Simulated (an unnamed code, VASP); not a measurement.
**Co: VASP beside the unnamed code**

Contents of INCAR:

```
ALGO     = Fast           # electronic algorithm
EDIFF    = 1E-6           # SCF threshold, eV
ENCUT    = 520            # plane-wave cutoff, eV
GGA      = PE             # functional
ISIF     = 2              # what is computed and relaxed
ISMEAR   = 0              # smearing method
ISPIN    = 2              # spin polarisation
LASPH    = T              # aspherical terms in the spheres
LCHARG   = F              # write CHGCAR
LMAXMIX  = 4              # l up to which the mixer works
LORBIT   = 11             # projections on sites
LREAL    = F              # projectors in reciprocal space
LWAVE    = F              # write WAVECAR
MAGMOM   = 1.5 -1.5       # initial moments
NBANDS   = 20             # bands
NELM     = 150            # most SCF steps
PREC     = Accurate       # precision mode
SIGMA    = 0.05           # smearing width, eV
```

Contents of KPOINTS:

```
k-points
0
Gamma
  20 20 12
```

Contents of POSCAR:

```
Co
1.0
    2.4937131652      0.0000000000      0.0000000000
   -1.2468565826      2.1596189508      0.0000000000
    0.0000000000      0.0000000000      4.0300901819
Co
2
Direct
    0.3333333333      0.6666666667      0.2500000000
    0.6666666667      0.3333333333      0.7500000000
```

Input for the unnamed code:

```yaml
crystal:
  lattice:
    - [2.4937131652, 0.0, 0.0]
    - [-1.2468565826, 2.1596189508, 0.0]
    - [0.0, 0.0, 4.0300901819]
  atoms:
    - { symbol: Co, position: [0.3333333333, 0.6666666667, 0.25], spin: 1.5 }
    - { symbol: Co, position: [0.6666666667, 0.3333333333, 0.75], spin: -1.5 }
basis:
  ecutwfc: 420
  ecutrho_ratio: 4
kpoints:
  mp_grid: { grid: [20, 20, 12] }
hamiltonian:
  xc: pbe
scf:
  occupations: { method: gaussian, width: 0.05 }
  lower_state_search: "off"
output:
  forces: true
  stress: true
  eigenvalues: true
  populations: true
magnetization:
  spin_polarized: true
```

Alike in both runs: task single point; functional PBE; k mesh 20 × 20 × 12; occupations gaussian, width 0.05 eV; collinear spin.

|  | VASP | unnamed code |
| --- | --- | --- |
| version | VASP 6.6.1 | unnamed code |
| potentials or method | VASP PAW PBE potentials, release 64 (Co) | scalar-relativistic, plane waves, PAW |
| plane-wave cutoff (eV) | 520 | 420 |
| valence electrons in the cell | 18 | 34 |

|  | VASP | unnamed code | unnamed code less VASP |
| --- | --- | --- | --- |
| gap on the k mesh at the Fermi level (eV) | none | none | - |
| pressure (GPa) | -7.3 | -6.7 | +0.57 |
| traceless stress, the component that is largest in VASP (GPa) | 0.20 | 0.26 | +0.064 |
| net moment per atom (μB) | 0.00 | 0.00 | 0.000 |
| size of the moment on the site where the two differ most (μB) | 0.93 | 0.93 | +0.008 |

Site moments also hang on the region over which each program counts them. A gap of «none» marks a metal or a gap that the smearing closes. VASP's potentials hold 18 valence electrons a cell and the unnamed code's 34, so a difference there can come from the potentials and not from the codes. The unnamed code's warnings: negative dielectric reading.

Run times:

|  | VASP | unnamed code |
| --- | --- | --- |
| wall time | not given | 23 s |
| run on | 1 core | 2 threads |
| processor | Intel Xeon 8259CL | Intel Xeon 6975P-C (Granite Rapids) |
| launch command | `mpirun -np 1 vasp_std > vasp.out` | `dft run input.yaml --threads 2 --pin off --max-ram 5120MiB --backend cpu --events-out ev --progress --plain --runs-dir out` |

Each run was timed once on a host shared with other jobs, which can slow it. A time includes anything else that the run computed. The unnamed code was a development build.
